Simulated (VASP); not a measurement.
Wanted: the native input for a VASP 6.6.1 run.

* Task: single point
* Functional: PBE
* Potentials or basis: VASP PAW PBE potentials, release 64 (Mn_pv)
* Cutoff: 520 eV
* k mesh: 19 × 19 × 19
* Occupations: fermi-dirac, width 0.0612256 eV
* Spin: no spin polarisation
* Dipole correction: no
* Further INCAR settings: ALGO = Normal; EDIFF = 1e-06; NBANDS = 12

The structure of Mn lies in POSCAR:

```
Mn
1.0
   -1.3825610859      1.3825610859      1.3825610859
    1.3825610859     -1.3825610859      1.3825610859
    1.3825610859      1.3825610859     -1.3825610859
Mn
1
Direct
    0.0000000000      0.0000000000      0.0000000000
```

The input as run:

INCAR

```
PREC = Accurate
ENCUT = 520
EDIFF = 1E-6
ISMEAR = -1
SIGMA = 0.06122561905347299
LREAL = F
LASPH = T
NELM = 60
ALGO = Normal
ISIF = 2
LWAVE = F
LCHARG = F
GGA = PE
NBANDS = 12
```

KPOINTS

```
Automatic mesh
0
Gamma
  19 19 19
```

Potentials or basis: VASP PAW PBE potentials, release 64 (Mn_pv).

Run with:

```console
$ cat potpaw_PBE.64/Mn_pv/POTCAR > POTCAR
$ mpirun -np 1 vasp_std > vasp.out
```

It gave:

```yaml
Pressure: 5.7 GPa
```

Caveat: the run has no spin polarisation.

Wall time 16 s on 1 thread of Intel Xeon 6975P-C (shared host), peak memory 0.14 GiB.
